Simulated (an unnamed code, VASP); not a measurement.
## Pb2Cl3: VASP beside the unnamed code

```
Pb Cl
1.0
     4.26848    2.46441    4.54567
    -4.26848    2.46441    4.54567
     0.00000   -4.92882    4.54567
Pb Cl
4 6
Direct
  0.87428 0.87428 0.87428
  0.62572 0.62572 0.62572
  0.12572 0.12572 0.12572
  0.37428 0.37428 0.37428
  0.07203 0.42797 0.75000
  0.75000 0.07203 0.42797
  0.42797 0.75000 0.07203
  0.92797 0.57203 0.25000
  0.25000 0.92797 0.57203
  0.57203 0.25000 0.92797
```

Alike in both runs: functional PBE; k mesh 6 × 6 × 6; occupations gaussian, width 0.02 eV; no spin polarisation.

The unnamed code relaxed the structure, and its values are those at the end. VASP's run is a single point on that final structure, the one shown.

|  | VASP | unnamed code |
| --- | --- | --- |
| version | VASP 6.6.1 | unnamed code |
| potentials or method | VASP PAW PBE potentials, release 64 (Pb_d, Cl) | scalar-relativistic, plane waves, PAW |
| plane-wave cutoff (eV) | 520 | 420 |
| valence electrons in the cell | 98 | 98 |

|  | VASP | unnamed code | unnamed code less VASP |
| --- | --- | --- | --- |
| gap on the k mesh at the Fermi level (eV) | none | none | - |
| pressure (GPa) | -0.1 | 0.0 | +0.08 |

A gap of «none» marks a metal or a gap that the smearing closes.

Neither program's run includes spin-orbit coupling.

Run times:

|  | VASP | unnamed code |
| --- | --- | --- |
| wall time | not given | 163 s |
| run on | 1 core | 1 thread |
| processor | Intel Xeon Platinum 8259CL (Skylake/Cascade Lake) | Arm Neoverse V1 |
| launch command | `mpirun -np 1 vasp_std > vasp.out` | `dft run input.yaml --threads 1 --pin off --max-ram 2560MiB --backend cpu --events-out ev --progress --plain --runs-dir out` |

Each time is that of a single run on a host shared with other jobs, which can slow it. The unnamed code's time covers its whole relaxation, of 4 steps. The unnamed code was a development build. These times show the scale of the cost.
